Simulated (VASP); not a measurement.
# CsPbCl3 (Pm-3m) in VASP: a series of runs

The runs below take CsPbCl3 through single point, with LDA.

Program: VASP 6.6.1. These are calculated values, not measurements. Logs are shortened: lines on timing, memory, paths and dates and some standing lists are left out, and cuts for length are marked.

## Step 1: The cell of the first run

It takes space group Pm-3m (No. 221, cubic). The conventional cell has a = 5.605 Å, b = 5.605 Å, c = 5.605 Å, α = 90.00°, β = 90.00°, γ = 90.00°. Within 5.2 Å of Cs (site symmetry m-3m) lie 12 Cl at 3.96 Å and 8 Pb at 4.85 Å. Within 3.7 Å of Pb (site symmetry m-3m) lie 6 Cl at 2.80 Å. Cl (site symmetry 4/mmm) has 2 Pb at 2.80 Å within 3.7 Å.

## Step 2: Single point, LDA

INCAR reads:

```
SYSTEM = CsPbCl3
ALGO = Normal
EDIFF = 1E-6
ENCUT = 500
GGA_COMPAT = .False.
ISIF = 2
ISMEAR = 0
LASPH = .True.
LCHARG = .False.
LREAL = .False.
LWAVE = .False.
NBANDS = 30
NELM = 120
PREC = Accurate
SIGMA = 0.01
```

KPOINTS reads:

```
k-points
0
Gamma
  2 2 2
  0 0 0
```

POSCAR reads:

```
CsPbCl3
1.0
    5.6050000000      0.0000000000      0.0000000000
    0.0000000000      5.6050000000      0.0000000000
    0.0000000000      0.0000000000      5.6050000000
Cs Pb Cl
1 1 3
Direct
    0.0000000000      0.0000000000      0.0000000000
    0.5000000000      0.5000000000      0.5000000000
    0.5000000000      0.5000000000      0.0000000000
    0.0000000000      0.5000000000      0.5000000000
    0.5000000000      0.0000000000      0.5000000000
```

Potentials or basis: VASP PAW LDA potentials, release 64 (Cs_sv, Pb_d, Cl).

Launch:

```
> cat potpaw_LDA.64/Cs_sv/POTCAR potpaw_LDA.64/Pb_d/POTCAR potpaw_LDA.64/Cl/POTCAR > POTCAR
> mpirun -np 1 vasp_std > vasp.out
```

OUTCAR:

```text
SYSTEM = CsPbCl3
   EDIFF = 1E-6
   ENCUT = 500
   ISIF = 2
   ISMEAR = 0
   LASPH = .True.
   LREAL = .False.
   NELM = 120
   PREC = Accurate

 ion  position               nearest neighbor table
   1  0.000  0.000  0.000-
   2  0.500  0.500  0.500-   3 2.80   4 2.80   5 2.80   3 2.80   5 2.80   4 2.80
   3  0.500  0.500  0.000-   2 2.80   2 2.80
   4  0.000  0.500  0.500-   2 2.80   2 2.80
   5  0.500  0.000  0.500-   2 2.80   2 2.80

  LATTYP: Found a simple cubic cell.
 ALAT       =     5.6050000000

  Lattice vectors:

 A1 = (   5.6050000000,   0.0000000000,   0.0000000000)
 A2 = (   0.0000000000,   5.6050000000,   0.0000000000)
 A3 = (   0.0000000000,   0.0000000000,   5.6050000000)

Analysis of symmetry for initial positions (statically):
=====================================================================
 Subroutine PRICEL returns:
 Original cell was already a primitive cell.

 Routine SETGRP: Setting up the symmetry group for a
 simple cubic supercell.

 Subroutine GETGRP returns: Found 48 space group operations
 (whereof 48 operations were pure point group operations)
 out of a pool of 48 trial point group operations.

The static configuration has the point symmetry O_h .

Analysis of symmetry for dynamics (positions and initial velocities):
=====================================================================
 Subroutine PRICEL returns:
 Original cell was already a primitive cell.

 Routine SETGRP: Setting up the symmetry group for a
 simple cubic supercell.

 Subroutine GETGRP returns: Found 48 space group operations
 (whereof 48 operations were pure point group operations)
 out of a pool of 48 trial point group operations.

The dynamic configuration has the point symmetry O_h .

 Subroutine INISYM returns: Found 48 space group operations
 (whereof 48 operations are pure point group operations),
 and found     1 'primitive' translations

----------------------------------------------------------------------------------------

                                     Primitive cell

  volume of cell :     176.0868

  direct lattice vectors                    reciprocal lattice vectors
     5.605000000  0.000000000  0.000000000     0.178412132  0.000000000  0.000000000
     0.000000000  5.605000000  0.000000000     0.000000000  0.178412132  0.000000000
     0.000000000  0.000000000  5.605000000     0.000000000  0.000000000  0.178412132

  length of vectors
     5.605000000  5.605000000  5.605000000     0.178412132  0.178412132  0.178412132

  position of ions in fractional coordinates (direct lattice)
     0.000000000  0.000000000  0.000000000
     0.500000000  0.500000000  0.500000000
     0.500000000  0.500000000  0.000000000
     0.000000000  0.500000000  0.500000000
     0.500000000  0.000000000  0.500000000

  ion indices of the primitive-cell ions
   primitive index   ion index
                 1           1
                 2           2
                 3           3
                 4           4
                 5           5

----------------------------------------------------------------------------------------

 KPOINTS: k-points

Automatic generation of k-mesh.
 Grid dimensions read from file:
 generate k-points for:    2    2    2

 Generating k-lattice:

  Cartesian coordinates                     Fractional coordinates (reciprocal lattice)
     0.089206066  0.000000000  0.000000000     0.500000000  0.000000000  0.000000000
     0.000000000  0.089206066  0.000000000     0.000000000  0.500000000  0.000000000
     0.000000000  0.000000000  0.089206066     0.000000000  0.000000000  0.500000000

  Length of vectors
     0.089206066  0.089206066  0.089206066

  Shift w.r.t. Gamma in fractional coordinates (k-lattice)
     0.000000000  0.000000000  0.000000000

 Subroutine IBZKPT returns following result:
 ===========================================

 Found      4 irreducible k-points:

 Following reciprocal coordinates:
            Coordinates               Weight
  0.000000  0.000000  0.000000      1.000000
  0.500000  0.000000  0.000000      3.000000
  0.500000  0.500000  0.000000      3.000000
  0.500000  0.500000  0.500000      1.000000
   k-points           NKPTS =      4   k-points in BZ     NKDIM =      4   number of bands    NBANDS=     30
   number of dos      NEDOS =    301   number of ions     NIONS =      5
   total plane-waves  NPLWV =  74088
   dimension x,y,z NGX =    42 NGY =   42 NGZ =   42
   dimension x,y,z NGXF=    84 NGYF=   84 NGZF=   84
   ions per type =               1   1   3
   NGX,Y,Z   is equivalent  to a cutoff of  12.46, 12.46, 12.46 a.u.
   NGXF,Y,Z  is equivalent  to a cutoff of  24.91, 24.91, 24.91 a.u.
 SYSTEM =  CsPbCl3
   PREC   = accura    normal or accurate (medium, high low for compatibility)
   ISTART =      0    job   : 0-new  1-cont  2-samecut
   ICHARG =      2    charge: 1-file 2-atom 10-const
   ISPIN  =      1    spin polarized calculation?
   LNONCOLLINEAR =      F non collinear calculations
   LSORBIT =      F    spin-orbit coupling
   LASPH  =      T    aspherical Exc in radial PAW
   ENCUT  =  500.0 eV  36.75 Ry    6.06 a.u.  10.22 10.22 10.22*2*pi/ulx,y,z
   NELM   =    120;   NELMIN=  2; NELMDL= -5     # of ELM steps
   EDIFF  = 0.1E-05   stopping-criterion for ELM
   LREAL  =      F    real-space projection
   EDIFFG = 0.1E-04   stopping-criterion for IOM
   NSW    =      0    number of steps for IOM
   IBRION =     -1    ionic relax: 0-MD 1-quasi-New 2-CG
   NFREE  =      0    steps in history (QN), initial steepest desc. (CG)
   ISIF   =      2    stress and relaxation
   ISYM   =      2    0-nonsym 1-usesym 2-fastsym
   POTIM  = 0.5000    time-step for ionic-motion
   TEBEG  =    0.0;   TEEND  =   0.0 temperature during run
   PSTRESS=    0.0 pullay stress
   NELECT =      44.0000    total number of electrons
   NUPDOWN=      -1.0000    fix difference up-down
   EMIN   =  10.00;   EMAX   =-10.00  energy-range for DOS
   EFERMI =   0.00;   METHOD = LEGACY
   ISMEAR =     0;   SIGMA  =   0.01  broadening in eV -4-tet -1-fermi 0-gaus
   EFERMI_NEDOS =   21; number of points for ismear=-14 and -15
   IALGO  =     38    algorithm
   IMIX   =      4    mixing-type and parameters
     AMIX     =   0.40;   BMIX     =  1.00
     AMIX_MAG =   1.60;   BMIX_MAG =  1.00
  volume/ion in A,a.u.               =      35.22       237.66
  Fermi-wavevector in a.u.,A,eV,Ry     =   1.031138  1.948568 14.466333  1.063245
  Thomas-Fermi vector in A             =   2.165271
   LORBIT       =      0    0 simple, 1 ext, 2 COOP (PROOUT), +10 PAW based schemes
   GGA     = CA    functional components
   LHFCALC =     F    Hartree Fock is set to
   AEXX    =    0.0000 exact exchange contribution
   IVDW    =     0    specifies the selected vdW correction
   LEPSILON=     F    determine dielectric tensor
   LRPA    =     F    only Hartree local field effects (RPA)
 non-spin polarized calculation
 Gauss-broadening in eV      SIGMA  =   0.01
  energy-cutoff  :      500.00
  volume of cell :      176.09
 maximum number of plane-waves:      4484
 NGX is ok and might be reduce to    42

 number of electron      44.0000000 magnetization

 Free energy of the ion-electron system (eV)
  ---------------------------------------------------
  ext. energy  EPLUGINS =         0.00000000
  ---------------------------------------------------
  free energy    TOTEN  =       -18.78252266 eV

  energy without entropy =      -18.78252266  energy(sigma->0) =      -18.78252266

 E-fermi :   1.6882     XC(G=0):  -8.2773

 val. band max:        1.5996208368   @ k =   0.5000   0.5000   0.5000
 cond. band min:       3.2283075919   @ k =   0.5000   0.5000   0.5000
 fundamental gap:      1.6286867552
 Fermi energy:         1.6881927997

 k-point     1 :       0.0000    0.0000    0.0000
  band No.  band energies     occupation
      1     -19.6741      2.00000
      2     -15.3290      2.00000
      3     -15.3290      2.00000
      4     -15.1000      2.00000
      5     -15.1000      2.00000
      6     -15.1000      2.00000
[... 22 lines left out ...]
     29       7.5577      0.00000
     30       7.5577      0.00000

 k-point     2 :       0.5000    0.0000    0.0000
  band No.  band energies     occupation
      1     -19.6718      2.00000
      2     -15.3288      2.00000
      3     -15.2360      2.00000
      4     -15.1015      2.00000
      5     -15.1015      2.00000
      6     -15.1000      2.00000
[... 22 lines left out ...]
     29       7.1218      0.00000
     30       8.2379      0.00000

 k-point     3 :       0.5000    0.5000    0.0000
  band No.  band energies     occupation
      1     -19.6698      2.00000
      2     -15.2858      2.00000
      3     -15.1754      2.00000
      4     -15.1030      2.00000
      5     -15.1015      2.00000
      6     -15.1015      2.00000
[... 22 lines left out ...]
     29       7.6809      0.00000
     30       7.6809      0.00000

 k-point     4 :       0.5000    0.5000    0.5000
  band No.  band energies     occupation
      1     -19.6681      2.00000
      2     -15.1754      2.00000
      3     -15.1754      2.00000
      4     -15.1030      2.00000
      5     -15.1030      2.00000
      6     -15.1030      2.00000
[... 22 lines left out ...]
     29       6.9559      0.00000
     30       8.2535      0.00000

------------------------ aborting loop because EDIFF is reached ----------------------------------------

  FORCE on cell =-STRESS in cart. coord.  units (eV):
  Direction    XX          YY          ZZ          XY          YZ          ZX
  --------------------------------------------------------------------------------------
  -------------------------------------------------------------------------------------
  Total        0.1917604      0.1917604      0.1917604     -0.0000000     -0.0000000      0.0000000
  in kB        1.7447877      1.7447877      1.7447877     -0.0000000     -0.0000000      0.0000000
  external PRESSURE =       1.7447877 kB  Pullay stress =       0.0000000 kB

 VOLUME and BASIS-vectors are now :
 -----------------------------------------------------------------------------
  energy-cutoff  :      500.00
  volume of cell :      176.09
      direct lattice vectors                 reciprocal lattice vectors
     5.605000000  0.000000000  0.000000000     0.178412132  0.000000000  0.000000000
     0.000000000  5.605000000  0.000000000     0.000000000  0.178412132  0.000000000
     0.000000000  0.000000000  5.605000000     0.000000000  0.000000000  0.178412132

 POSITION                                       TOTAL-FORCE (eV/Angst)
 -----------------------------------------------------------------------------------
      0.00000      0.00000      0.00000         0.000000      0.000000      0.000000
      2.80250      2.80250      2.80250         0.000000      0.000000      0.000000
      2.80250      2.80250      0.00000         0.000000      0.000000      0.000000
      0.00000      2.80250      2.80250         0.000000      0.000000      0.000000
      2.80250      0.00000      2.80250         0.000000      0.000000      0.000000
 -----------------------------------------------------------------------------------
    total drift:                                0.000000     -0.000000     -0.000000

  FREE ENERGIE OF THE ION-ELECTRON SYSTEM (eV)
  ---------------------------------------------------
  free  energy   TOTEN  =       -18.7825226622 eV

  energy  without entropy=      -18.7825226622  energy(sigma->0) =      -18.78252266
```

Run time: 22 s. Hardware: 1 thread of Intel Xeon 8481C, shared host; peak memory 0.21 GiB.

Results:

```
Free energy            : -18.7825 eV
Pressure               : 0.2 GPa
Band gap on the k mesh : 1.63 eV
```

Caveat: the k points lie up to 0.56 Å⁻¹ apart; spin-orbit coupling is left out, which moves the levels of the heavy elements. A k mesh can miss the band edges.

## Step 3: Single point, LDA

INCAR reads:

```
PREC = Accurate
ENCUT = 500
EDIFF = 1E-6
ISMEAR = 0
SIGMA = 0.01
LREAL = F
LASPH = T
NELM = 120
ALGO = Normal
ISIF = 2
LWAVE = F
LCHARG = F
GGA = CA
NBANDS = 30
GGA_COMPAT = F
```

KPOINTS reads:

```
Automatic mesh
0
Gamma
  6 6 6
```

POSCAR is that of step 2.

Potentials or basis: VASP PAW LDA potentials, release 64 (Cs_sv, Pb_d, Cl).

Launch:

```
> cat potpaw_LDA.64/Cs_sv/POTCAR potpaw_LDA.64/Pb_d/POTCAR potpaw_LDA.64/Cl/POTCAR > POTCAR
> mpirun -np 1 vasp_std > vasp.out
```

OUTCAR:

```text
PREC = Accurate
   ENCUT = 500
   EDIFF = 1E-6
   ISMEAR = 0
   LREAL = F
   LASPH = T
   NELM = 120
   ISIF = 2
   GGA = CA

 ion  position               nearest neighbor table
   1  0.000  0.000  0.000-
   2  0.500  0.500  0.500-   3 2.80   4 2.80   5 2.80   3 2.80   5 2.80   4 2.80
   3  0.500  0.500  0.000-   2 2.80   2 2.80
   4  0.000  0.500  0.500-   2 2.80   2 2.80
   5  0.500  0.000  0.500-   2 2.80   2 2.80
[... 856 lines left out ...]
  Direction    XX          YY          ZZ          XY          YZ          ZX
  --------------------------------------------------------------------------------------
  -------------------------------------------------------------------------------------
  Total       -1.3276666     -1.3276666     -1.3276666     -0.0000000     -0.0000000     -0.0000000
  in kB      -12.0801618    -12.0801618    -12.0801618     -0.0000000     -0.0000000     -0.0000000
  external PRESSURE =     -12.0801618 kB  Pullay stress =       0.0000000 kB

 VOLUME and BASIS-vectors are now :
 -----------------------------------------------------------------------------
  energy-cutoff  :      500.00
  volume of cell :      176.09
      direct lattice vectors                 reciprocal lattice vectors
     5.605000000  0.000000000  0.000000000     0.178412132  0.000000000  0.000000000
     0.000000000  5.605000000  0.000000000     0.000000000  0.178412132  0.000000000
     0.000000000  0.000000000  5.605000000     0.000000000  0.000000000  0.178412132

 POSITION                                       TOTAL-FORCE (eV/Angst)
 -----------------------------------------------------------------------------------
      0.00000      0.00000      0.00000         0.000000      0.000000      0.000000
      2.80250      2.80250      2.80250         0.000000      0.000000      0.000000
      2.80250      2.80250      0.00000         0.000000      0.000000      0.000000
      0.00000      2.80250      2.80250         0.000000      0.000000      0.000000
      2.80250      0.00000      2.80250         0.000000      0.000000      0.000000
 -----------------------------------------------------------------------------------
    total drift:                                0.000000     -0.000000     -0.000000

  FREE ENERGIE OF THE ION-ELECTRON SYSTEM (eV)
  ---------------------------------------------------
  free  energy   TOTEN  =       -19.4017305999 eV

  energy  without entropy=      -19.4017305999  energy(sigma->0) =      -19.40173060
```

OSZICAR:

```text
N       E                     dE             d eps       ncg     rms          rms(c)
DAV:   1     0.396076505342E+03    0.39608E+03   -0.18915E+04  1200   0.130E+03
DAV:   2     0.281925255306E+02   -0.36788E+03   -0.35069E+03  1380   0.311E+02
DAV:   3    -0.184474632075E+02   -0.46640E+02   -0.46141E+02  1514   0.119E+02
DAV:   4    -0.201476362160E+02   -0.17002E+01   -0.16931E+01  1530   0.284E+01
DAV:   5    -0.202123776491E+02   -0.64741E-01   -0.64718E-01  1580   0.479E+00    0.529E+00
DAV:   6    -0.194650935368E+02    0.74728E+00   -0.13303E+00  1658   0.123E+01    0.342E+00
DAV:   7    -0.194092630184E+02    0.55831E-01   -0.44922E-01  1790   0.381E+00    0.170E+00
DAV:   8    -0.194043863618E+02    0.48767E-02   -0.65136E-02  1646   0.186E+00    0.239E-01
DAV:   9    -0.194016683722E+02    0.27180E-02   -0.12257E-02  1812   0.872E-01    0.106E-01
DAV:  10    -0.194017369875E+02   -0.68615E-04   -0.11736E-03  1552   0.222E-01    0.347E-02
DAV:  11    -0.194017322091E+02    0.47783E-05   -0.90382E-05  1620   0.631E-02    0.732E-03
DAV:  12    -0.194017306974E+02    0.15117E-05   -0.14201E-05  1586   0.408E-02    0.355E-03
DAV:  13    -0.194017305999E+02    0.97592E-07   -0.18333E-06  1316   0.755E-03
   1 F= -.19401731E+02 E0= -.19401731E+02  d E =-.279591E-32
```

Wall time 2.2 min (1 thread of Intel Xeon 8481C, shared host); peak memory 0.27 GiB.

What came out:

```yaml
Free_energy: -19.4017 eV
Pressure: -1.2 GPa
Band_gap_on_the_k_mesh: 1.71 eV
```

Caveat: spin-orbit coupling is left out, which moves the levels of the heavy elements. A k mesh can miss the band edges.
